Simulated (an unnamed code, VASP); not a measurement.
CrSO in VASP and in the unnamed code

File POSCAR:

```
CrSO
1.0
    2.9244210365      0.0000000000      0.0000000000
   -1.4622105182      2.5326229090      0.0000000000
    0.0000000000      0.0000000000     29.0441106616
Cr O S
1 1 1
Direct
    0.0000000000      0.0000000000      0.3176355810
    0.3333333333      0.6666666667      0.3480537086
    0.6666666667      0.3333333333      0.2639311871
```

Contents of INCAR.step1:

```
SYSTEM = CrSO
PREC     = Accurate       ! precision mode
ENCUT    = 520            ! plane-wave cutoff, eV
ISMEAR   = -1             ! smearing method
SIGMA    = 0.02           ! smearing width, eV
LREAL    = .False.        ! projectors in reciprocal space
LASPH    = .True.         ! aspherical terms in the spheres
NELM     = 60             ! most SCF steps
LDIPOL   = .True.       
IDIPOL   = 3            
DIPOL    = 0.5 0.5 0.310
NBANDS   = 19             ! bands
GGA      = PE             ! functional
ALGO     = Normal         ! electronic algorithm
EDIFF    = 1E-4           ! SCF threshold, eV
LWAVE    = .True.         ! write WAVECAR
LCHARG   = .False.        ! write CHGCAR
```

File INCAR.step2:

```
SYSTEM = CrSO
PREC     = Accurate       ! precision mode
ENCUT    = 520            ! plane-wave cutoff, eV
EDIFF    = 1E-7           ! SCF threshold, eV
ISMEAR   = -1             ! smearing method
SIGMA    = 0.02           ! smearing width, eV
LREAL    = .False.        ! projectors in reciprocal space
LASPH    = .True.         ! aspherical terms in the spheres
NELM     = 60             ! most SCF steps
ALGO     = Normal         ! electronic algorithm
ISIF     = 2              ! what is computed and relaxed
LWAVE    = .False.        ! write WAVECAR
LCHARG   = .False.        ! write CHGCAR
LDIPOL   = .True.       
IDIPOL   = 3            
DIPOL    = 0.5 0.5 0.310
METAGGA  = R2SCAN         ! meta-GGA
LMIXTAU  = .True.       
NBANDS   = 19             ! bands
ISTART   = 1
```

File KPOINTS:

```
Automatic mesh
0
Gamma
  12 12 1
  0 0 0
```

Input for the unnamed code:

```yaml
crystal:
  lattice:
    - [2.9244210365, 0.0, 0.0]
    - [-1.4622105182, 2.532622909, 0.0]
    - [0.0, 0.0, 29.0441106616]
  atoms:
    - { symbol: Cr, position: [0.0, 0.0, 0.317635581] }
    - { symbol: O, position: [0.3333333333, 0.6666666667, 0.3480537086] }
    - { symbol: S, position: [0.6666666667, 0.3333333333, 0.2639311871] }
  periodic: [true, true, false]
kpoints:
  mp_grid: { grid: [12, 12, 1] }
  band_path:
    path: [[0.0, 0.0, 0.0], [0.5, 0.0, 0.0], [0.3333333333, 0.3333333333, 0.0]]
    npoints: 1
hamiltonian:
  xc: r2scan
scf:
  occupations: { method: fermi_dirac, width: 0.02 }
  n_extra_bands: 4
output:
  forces: true
  stress: true
  eigenvalues: true
```

Alike in both runs: task single point; functional r2SCAN; k mesh 12 × 12 × 1; occupations fermi-dirac, width 0.02 eV; no spin polarisation.

|  | VASP | unnamed code |
| --- | --- | --- |
| version | VASP 6.6.1 | unnamed code |
| potentials or method | VASP PAW PBE potentials, release 64 (Cr_pv, O, S) | plane waves, PAW |
| plane-wave cutoff (eV) | 520 | 500 |
| valence electrons in the cell | 24 | 26 |

```tsv
	VASP	unnamed code	unnamed code less VASP
rms of the force components (eV/Å)	0.041	0.000	-0.0407
```

VASP's potentials were made for PBE, not for r2SCAN. Atom by atom the forces differ by 0.041 eV/Å (rms over components). The functional is the same, so the differences come from potentials, cutoffs and numerics. VASP's potentials hold 24 valence electrons a cell and the unnamed code's 26, so a difference there can come from the potentials and not from the codes.

Cost of the runs:

|  | VASP | unnamed code |
| --- | --- | --- |
| wall time | not given | 12 s |
| run on | 1 core | 2 threads |
| processor | Intel Xeon Platinum 8488C (Sapphire Rapids) | AMD EPYC 7R43 (Zen 3) |
| launch command | `mpirun -np 1 vasp_std > vasp.out` | `dft run input.yaml --threads 2 --pin off --max-ram 2764MiB --backend cpu --events-out ev --progress --plain --runs-dir out` |

Each run was timed once on a host shared with other jobs, which can slow it. A run may also have computed things that aren't shown. The unnamed code was a development build. These times show the scale of the cost.
